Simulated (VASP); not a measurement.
# WSe2 in VASP: electric field gradients with PBEsol

Aim: the electric field gradients of WSe2 with PBEsol.

Program: VASP 6.6.1. These are calculated values, not measurements. Logs are shortened: lines on timing, memory, paths and dates and some standing lists are left out, and cuts for length are marked.

## 1. The cell of the first run

The cell holds a slab with vacuum, 6 atoms: a = 3.271 Å, b = 3.271 Å, c = 23.984 Å, α = 90.00°, β = 90.00°, γ = 120.00°.

## 2. Electric field gradients, PBEsol

INCAR reads:

```
SYSTEM = WSe2
ALGO     = Normal         ! electronic algorithm
EDIFF    = 1E-8           ! SCF threshold, eV
ENCUT    = 520            ! plane-wave cutoff, eV
GGA      = PS             ! functional
ISIF     = 2              ! what is computed and relaxed
ISMEAR   = 0              ! smearing method
LASPH    = .True.         ! aspherical terms in the spheres
LCHARG   = .False.        ! write CHGCAR
LEFG     = .True.       
LREAL    = .False.        ! projectors in reciprocal space
LWAVE    = .False.        ! write WAVECAR
NBANDS   = 35             ! bands
NELM     = 60             ! most SCF steps
PREC     = Accurate       ! precision mode
SIGMA    = 0.01           ! smearing width, eV
```

KPOINTS reads:

```
k-points
0
Gamma
  12 12 2
  0 0 0
```

POSCAR reads:

```
WSe2
1.0
    3.2706817664      0.0000000000      0.0000000000
   -1.6353408832      2.8324934974      0.0000000000
    0.0000000000      0.0000000000     23.9843641819
W Se
2 4
Direct
    0.6666666667      0.3333333333      0.1376707446
    0.3333333333      0.6666666667      0.8623292554
    0.3333333333      0.6666666667      0.2073949213
    0.6666666667      0.3333333333      0.9321511489
    0.3333333333      0.6666666667      0.0678488511
    0.6666666667      0.3333333333      0.7926050787
```

Potentials or basis: VASP PAW PBE potentials, release 64 (W_sv, Se).

Started as:

```console
$ cat potpaw_PBE.64/W_sv/POTCAR potpaw_PBE.64/Se/POTCAR > POTCAR
$ mpirun -np 1 vasp_std > vasp.out
```

OUTCAR:

```text
SYSTEM = WSe2
   EDIFF = 1E-8
   ENCUT = 520
   GGA = PS
   ISIF = 2
   ISMEAR = 0
   LASPH = .True.
   LREAL = .False.
   NELM = 60
   PREC = Accurate

 ion  position               nearest neighbor table
   1  0.667  0.333  0.138-   3 2.52   3 2.52   3 2.52   5 2.52   5 2.52   5 2.52
   2  0.333  0.667  0.862-   6 2.52   6 2.52   6 2.52   4 2.52   4 2.52   4 2.52
   3  0.333  0.667  0.207-   1 2.52   1 2.52   1 2.52
   4  0.667  0.333  0.932-   2 2.52   2 2.52   2 2.52
   5  0.333  0.667  0.068-   1 2.52   1 2.52   1 2.52
   6  0.667  0.333  0.793-   2 2.52   2 2.52   2 2.52

  LATTYP: Found a hexagonal cell.
 ALAT       =     3.2706817664
 C/A-ratio  =     7.3331390502

  Lattice vectors:

 A1 = (   3.2706817664,   0.0000000000,   0.0000000000)
 A2 = (  -1.6353408832,   2.8324934974,   0.0000000000)
 A3 = (   0.0000000000,   0.0000000000,  23.9843641819)

Analysis of symmetry for initial positions (statically):
=====================================================================
 Subroutine PRICEL returns:
 Original cell was already a primitive cell.

 Routine SETGRP: Setting up the symmetry group for a
 hexagonal supercell.

 Subroutine GETGRP returns: Found 12 space group operations
 (whereof 12 operations were pure point group operations)
 out of a pool of 24 trial point group operations.

The static configuration has the point symmetry D_3d.

Analysis of symmetry for dynamics (positions and initial velocities):
=====================================================================
 Subroutine PRICEL returns:
 Original cell was already a primitive cell.

 Routine SETGRP: Setting up the symmetry group for a
 hexagonal supercell.

 Subroutine GETGRP returns: Found 12 space group operations
 (whereof 12 operations were pure point group operations)
 out of a pool of 24 trial point group operations.

The dynamic configuration has the point symmetry D_3d.

 Subroutine INISYM returns: Found 12 space group operations
 (whereof 12 operations are pure point group operations),
 and found     1 'primitive' translations

----------------------------------------------------------------------------------------

                                     Primitive cell

  volume of cell :     222.1956

  direct lattice vectors                    reciprocal lattice vectors
     3.270681766  0.000000000  0.000000000     0.305746652  0.176522912  0.000000000
    -1.635340883  2.832493497  0.000000000     0.000000000  0.353045824  0.000000000
     0.000000000  0.000000000 23.984364182     0.000000000  0.000000000  0.041693830

  length of vectors
     3.270681766  3.270681766 23.984364182     0.353045824  0.353045824  0.041693830

  position of ions in fractional coordinates (direct lattice)
     0.666666667  0.333333333  0.137670745
     0.333333333  0.666666667  0.862329255
     0.333333333  0.666666667  0.207394921
     0.666666667  0.333333333  0.932151149
     0.333333333  0.666666667  0.067848851
     0.666666667  0.333333333  0.792605079

  ion indices of the primitive-cell ions
   primitive index   ion index
                 1           1
                 2           2
                 3           3
                 4           4
                 5           5
                 6           6

----------------------------------------------------------------------------------------

 KPOINTS: k-points

Automatic generation of k-mesh.
 Grid dimensions read from file:
 generate k-points for:   12   12    2

 Generating k-lattice:
[... 45 lines left out ...]
   number of dos      NEDOS =    301   number of ions     NIONS =      6
   total plane-waves  NPLWV = 103680
   dimension x,y,z NGX =    24 NGY =   24 NGZ =  180
   dimension x,y,z NGXF=    48 NGYF=   48 NGZF=  360
   ions per type =               2   4
   NGX,Y,Z   is equivalent  to a cutoff of  12.20, 12.20, 12.48 a.u.
   NGXF,Y,Z  is equivalent  to a cutoff of  24.40, 24.40, 24.95 a.u.
 SYSTEM =  WSe2
   PREC   = accura    normal or accurate (medium, high low for compatibility)
   ISTART =      0    job   : 0-new  1-cont  2-samecut
   ICHARG =      2    charge: 1-file 2-atom 10-const
   ISPIN  =      1    spin polarized calculation?
   LNONCOLLINEAR =      F non collinear calculations
   LSORBIT =      F    spin-orbit coupling
   LASPH  =      T    aspherical Exc in radial PAW
   ENCUT  =  520.0 eV  38.22 Ry    6.18 a.u.   6.08  6.08 44.60*2*pi/ulx,y,z
   NELM   =     60;   NELMIN=  2; NELMDL= -5     # of ELM steps
   EDIFF  = 0.1E-07   stopping-criterion for ELM
   LREAL  =      F    real-space projection
   EDIFFG = 0.1E-06   stopping-criterion for IOM
   NSW    =      0    number of steps for IOM
   IBRION =     -1    ionic relax: 0-MD 1-quasi-New 2-CG
   NFREE  =      0    steps in history (QN), initial steepest desc. (CG)
   ISIF   =      2    stress and relaxation
   ISYM   =      2    0-nonsym 1-usesym 2-fastsym
   POTIM  = 0.5000    time-step for ionic-motion
   TEBEG  =    0.0;   TEEND  =   0.0 temperature during run
   PSTRESS=    0.0 pullay stress
   NELECT =      52.0000    total number of electrons
   NUPDOWN=      -1.0000    fix difference up-down
   EMIN   =  10.00;   EMAX   =-10.00  energy-range for DOS
   EFERMI =   0.00;   METHOD = LEGACY
   ISMEAR =     0;   SIGMA  =   0.01  broadening in eV -4-tet -1-fermi 0-gaus
   EFERMI_NEDOS =   21; number of points for ismear=-14 and -15
   IALGO  =     38    algorithm
   IMIX   =      4    mixing-type and parameters
     AMIX     =   0.40;   BMIX     =  1.00
     AMIX_MAG =   1.60;   BMIX_MAG =  1.00
  volume/ion in A,a.u.               =      37.03       249.91
  Fermi-wavevector in a.u.,A,eV,Ry     =   1.008860  1.906469 13.847983  1.017798
  Thomas-Fermi vector in A             =   2.141753
   LORBIT       =      0    0 simple, 1 ext, 2 COOP (PROOUT), +10 PAW based schemes
   GGA     = PS    functional components
   LHFCALC =     F    Hartree Fock is set to
   AEXX    =    0.0000 exact exchange contribution
   IVDW    =     0    specifies the selected vdW correction
   LEPSILON=     F    determine dielectric tensor
   LRPA    =     F    only Hartree local field effects (RPA)
 non-spin polarized calculation
 Gauss-broadening in eV      SIGMA  =   0.01
  energy-cutoff  :      520.00
  volume of cell :      222.20
 maximum number of plane-waves:      6072
   NGX = 13   NGY = 13   NGZ = 89

 number of electron      52.0000006 magnetization

 Free energy of the ion-electron system (eV)
  ---------------------------------------------------
  ext. energy  EPLUGINS =         0.00000000
  ---------------------------------------------------
  free energy    TOTEN  =       -46.51126457 eV

  energy without entropy =      -46.51126457  energy(sigma->0) =      -46.51126457

 E-fermi :   1.0985     XC(G=0):  -6.3525

 val. band max:        0.9003116852   @ k =   0.3333   0.3333   0.5000
 cond. band min:       2.3194045559   @ k =   0.1667   0.1667   0.0000
 fundamental gap:      1.4190928707
 Fermi energy:         1.0984778272

 k-point     1 :       0.0000    0.0000    0.0000
  band No.  band energies     occupation
      1     -73.0901      2.00000
      2     -73.0900      2.00000
      3     -37.3556      2.00000
      4     -37.3556      2.00000
      5     -37.2054      2.00000
      6     -37.2054      2.00000
[... 901 lines left out ...]
     34       5.2870      0.00000
     35       6.7158      0.00000

 [... further k-points ...]
[... 5 lines left out ...]
  --------------------------------------------------------------------------------------
  -------------------------------------------------------------------------------------
  Total        0.2817424      0.2817424      0.3921398     -0.0000000      0.0000000     -0.0000000
  in kB        2.0315494      2.0315494      2.8275874     -0.0000000      0.0000000     -0.0000000
  external PRESSURE =       2.2968954 kB  Pullay stress =       0.0000000 kB

 VOLUME and BASIS-vectors are now :
 -----------------------------------------------------------------------------
  energy-cutoff  :      520.00
  volume of cell :      222.20
      direct lattice vectors                 reciprocal lattice vectors
     3.270681766  0.000000000  0.000000000     0.305746652  0.176522912  0.000000000
    -1.635340883  2.832493497  0.000000000     0.000000000  0.353045824  0.000000000
     0.000000000  0.000000000 23.984364182     0.000000000  0.000000000  0.041693830

 POSITION                                       TOTAL-FORCE (eV/Angst)
 -----------------------------------------------------------------------------------
      1.63534      0.94416      3.30195        -0.000000      0.000000      0.000059
     -0.00000      1.88833     20.68242         0.000000     -0.000000     -0.000059
     -0.00000      1.88833      4.97424        -0.000000      0.000000      0.061172
      1.63534      0.94416     22.35705        -0.000000     -0.000000      0.060685
     -0.00000      1.88833      1.62731         0.000000      0.000000     -0.060685
      1.63534      0.94416     19.01013        -0.000000     -0.000000     -0.061172
 -----------------------------------------------------------------------------------
    total drift:                                0.000000      0.000000      0.000000

  FREE ENERGIE OF THE ION-ELECTRON SYSTEM (eV)
  ---------------------------------------------------
  free  energy   TOTEN  =       -46.5112645677 eV

  energy  without entropy=      -46.5112645677  energy(sigma->0) =      -46.51126457

 Electric field gradients (V/A^2)
---------------------------------------------------------------------
 ion       V_xx      V_yy      V_zz      V_xy      V_xz      V_yz
---------------------------------------------------------------------
   1      74.857    74.858  -149.716     0.001    -0.000     0.000
   2      74.857    74.858  -149.716     0.001    -0.000     0.000
   3      42.629    42.629   -85.258    -0.000     0.000    -0.000
   4      37.523    37.523   -75.046    -0.000    -0.000     0.000
   5      37.523    37.523   -75.046    -0.000    -0.000     0.000
   6      42.629    42.629   -85.258    -0.000     0.000    -0.000
---------------------------------------------------------------------

 Electric field gradients after diagonalization (V/A^2)
 (convention: |V_zz| > |V_xx| > |V_yy|)
----------------------------------------------------------------------
 ion       V_xx      V_yy      V_zz     asymmetry (V_yy - V_xx)/ V_zz
----------------------------------------------------------------------
   1      74.859    74.857  -149.716       0.000
   2      74.859    74.857  -149.716       0.000
   3      42.629    42.629   -85.258       0.000
   4      37.523    37.523   -75.046       0.000
   5      37.523    37.523   -75.046       0.000
   6      42.629    42.629   -85.258       0.000
----------------------------------------------------------------------

           NMR quadrupolar parameters

 Cq : quadrupolar parameter    Cq=e*Q*V_zz/h
 eta: asymmetry parameters     (V_yy - V_xx)/ V_zz
 Q  : nuclear electric quadrupole moment in mb (millibarn)
----------------------------------------------------------------------
 ion       Cq(MHz)       eta       Q (mb)
----------------------------------------------------------------------
   1      -0.362       0.000       1.000
   2      -0.362       0.000       1.000
   3      -0.206       0.000       1.000
   4      -0.181       0.000       1.000
   5      -0.181       0.000       1.000
   6      -0.206       0.000       1.000
----------------------------------------------------------------------
```

Run time: 4.6 min. Hardware: 1 thread of Intel Xeon Platinum 8488C (Sapphire Rapids), shared host; peak memory 0.44 GiB.

Results:

```
Free energy                             : -46.5113 eV
Largest force                           : 0.061 eV/Å
Band gap on the k mesh                  : 1.42 eV (least direct gap 1.64 eV)
Largest electric field gradient by atom : W -149.7; Se -85.3, -75.0 (each value once) V/Å²
```

Forces on the atoms (eV/Å):
```
W    0.000  0.000  0.000
W    0.000  0.000  0.000
Se   0.000  0.000  0.061
Se   0.000  0.000  0.061
Se   0.000  0.000 -0.061
Se   0.000  0.000 -0.061
```

Electric field gradients, principal values (V/Å²):
```
atom   least  middle  greatest (by size)
 1 W  74.857  74.859            -149.716
 2 W  74.857  74.859            -149.716
3 Se  42.629  42.629             -85.258
4 Se  37.523  37.523             -75.046
5 Se  37.523  37.523             -75.046
6 Se  42.629  42.629             -85.258
```

Caveat: there is no dipole correction, which matters where the two faces differ; without QUAD_EFG the Cq values of the log hold for a quadrupole moment of 1 mb, not for the nuclei; the PAW data sets were made with another functional, which shifts forces and pressure a little; spin-orbit coupling is left out, which moves the levels of the heavy elements.
